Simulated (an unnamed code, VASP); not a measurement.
**Two plane-wave programs on Bi4Te**

```xyz
5
Lattice="5.5755 0.0000 0.0000 0.0000 5.5755 0.0000 0.0000 0.0000 5.5755" Properties=species:S:1:pos:R:3 pbc="T T T"
Bi    1.3939    1.3939    1.3939
Bi    4.1816    4.1816    1.3939
Bi    1.3939    4.1816    4.1816
Bi    4.1816    1.3939    4.1816
Te    0.0000    0.0000    0.0000
```

Change from the starting cell: species swapped into the SnI4 type (P-43m, No. 215).

Alike in both runs: task single point; functional PBE; k mesh 4 × 4 × 4; occupations gaussian, width 0.1 eV; no spin polarisation.

```csv
,VASP,unnamed code
version,VASP 6.6.1,unnamed code
potentials or method,"VASP PAW PBE potentials, release 64 (Bi_d, Te)","scalar-relativistic, plane waves, PAW"
plane-wave cutoff (eV),520,420
valence electrons in the cell,66,76
```

The unnamed code gave:

```
gap on the k mesh at the Fermi level (eV) : none
pressure (GPa)                            : 20.5
```

Q: Estimate VASP's values.

A: gap on the k mesh at the Fermi level (eV): none; pressure (GPa): 20.4.

A gap of «none» marks a metal or a gap that the smearing closes. VASP's potentials hold 66 valence electrons a cell and the unnamed code's 76, so a difference there can come from the potentials and not from the codes.

Neither program's run includes spin-orbit coupling.

How long it took:

|  | VASP | unnamed code |
| --- | --- | --- |
| wall time | not given | 7.2 s |
| run on | 1 core | 1 thread |
| processor | Intel Xeon Platinum 8488C (Sapphire Rapids) | Arm Neoverse V1 |
| launch command | `mpirun -np 1 vasp_std > vasp.out` | `dft run input.yaml --threads 1 --pin off --max-ram 2560MiB --backend cpu --events-out ev --progress --plain --runs-dir out` |

Each time is that of a single run on a host shared with other jobs, which can slow it. A run may also have computed things that aren't shown. The unnamed code was a development build.
